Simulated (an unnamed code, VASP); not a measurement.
**Ru2Rh in VASP and in the unnamed code**

```
Ru Rh
1.0
     2.68453    0.00000    0.00000
     0.00000    2.68453    0.00000
     0.00000    0.00000    6.15692
Ru Rh
2 1
Direct
  0.50000 0.50000 0.31382
  0.50000 0.50000 0.68618
  0.00000 0.00000 0.00000
```

Change from the starting cell: species swapped into the Ga2Cu type (P4/mmm, No. 123).

Alike in both runs: functional PBE; k mesh 16 × 16 × 8; occupations gaussian, width 0.1 eV; no spin polarisation.

The unnamed code relaxed the structure, and its values are those at the end. VASP's run is a single point on that final structure, the one shown.

```csv
,VASP,unnamed code
version,VASP 6.6.1,unnamed code
potentials or method,"VASP PAW PBE potentials, release 64 (Ru_sv, Rh_sv_GW)","scalar-relativistic, plane waves, PAW"
plane-wave cutoff (eV),620,420
valence electrons in the cell,49,49
```

VASP gave:

- gap on the k mesh at the Fermi level (eV): none
- pressure (GPa): -0.3

Which values does the unnamed code return?

gap on the k mesh at the Fermi level (eV): none; pressure (GPa): 0.0.

A gap of «none» marks a metal or a gap that the smearing closes.

Cost of the runs:

- unnamed code: 145 s of wall time on 1 thread of an AMD EPYC (Zen 3), started by `dft run input.yaml --threads 1 --pin off --max-ram 2560MiB --backend cpu --events-out ev --progress --plain --runs-dir out`.

Each run was timed once on a shared host, so it is rough. The unnamed code's time covers its whole relaxation, of 5 steps. The unnamed code was a development build.
